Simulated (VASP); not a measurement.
OC, in a box:

```
O C
1.0
    12.00000    0.00000    0.00000
     0.00000   12.50000    0.00000
     0.00000    0.00000   13.00000
O C
1 1
Cartesian
  6.0000 6.2500 7.0676
  6.0000 6.2500 5.9324
```

Base run:

```yaml
Program: VASP 6.6.1
Functional: RPBE
Potentials_or_basis: VASP PAW PBE potentials, release 64 (O, C)
Cutoff: 520 eV
k_mesh: 1 × 1 × 1
Occupations: gaussian, width 0.01 eV
Spin: no spin polarisation
```

Its results: gap between the frontier levels 7.03 eV; largest force 1.482 eV/Å.

After a change of settings the same cell gave: gap between the frontier levels 6.79 eV; largest force 0.022 eV/Å. Which change was it?
A. functional from RPBE to LDA; potentials or basis from VASP PAW PBE potentials, release 64 (O, C) to VASP PAW LDA potentials, release 64 (O, C)
B. functional from RPBE to PBE
C. functional from RPBE to PBE; dispersion from none to D3(BJ)

A.

Caveats: the PAW data sets were made with another functional, which shifts forces and pressure a little (at least some runs).

Wall time of the runs with 2 atoms in the input: LDA single point, 1.7 min; PBE single point, 2.3 min; PBE+D3(BJ) single point, 2.3 min; RPBE single point, 2.6 min. They ran on one MPI rank of Intel Xeon 6975P-C (Granite Rapids). This isn't a like-for-like benchmark. The hosts were shared with other jobs.
